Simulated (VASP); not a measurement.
A run of VASP 6.6.1 is set up as follows.

The input INCAR:

```
SYSTEM = Co
ALGO = Normal
EDIFF = 1E-6
ENCUT = 520
GGA = PE
ISIF = 2
ISMEAR = -1
LASPH = .True.
LCHARG = .False.
LREAL = .False.
LWAVE = .False.
NBANDS = 16
NELM = 60
PREC = Accurate
SIGMA = 0.1
```

The input KPOINTS:

```
k-points
0
Gamma
  2 2 2
  0 0 0
```

POSCAR

```
Co
1.0
    2.4583936733      0.0000000000      0.0000000000
   -1.2291968366      2.1290313736      0.0000000000
    0.0000000000      0.0000000000      3.9606917934
Co
2
Direct
    0.3333333333      0.6666666667      0.2500000000
    0.6666666667      0.3333333333      0.7500000000
```

Potentials or basis: VASP PAW PBE potentials, release 64 (Co).

The run is started by

```bash
$ cat potpaw_PBE.64/Co/POTCAR > POTCAR
$ mpirun -np 1 vasp_std > vasp.out
```

Question: Predict the band gap on the k mesh.

Answer: Zero (band 9 reaches 11.25 eV, above the bottom of band 10 at 10.89 eV).

Question: Estimate the pressure.

Answer: 14.1 GPa.

Stress tensor (GPa, compression positive):
```
15.21  0.00  0.00
 0.00 15.21  0.00
 0.00  0.00 11.83
```

Caveat: the k points lie up to 1.48 Å⁻¹ apart; the run has no spin polarisation. Spin polarisation is off, so any magnetic state and its effect on volume and gap are missing.

Cost: the PBE single point behind this (2 atoms in its input) took 4.7 s (wall time) on one MPI rank of Intel Xeon 8259CL. The host was shared, so the time is rough.
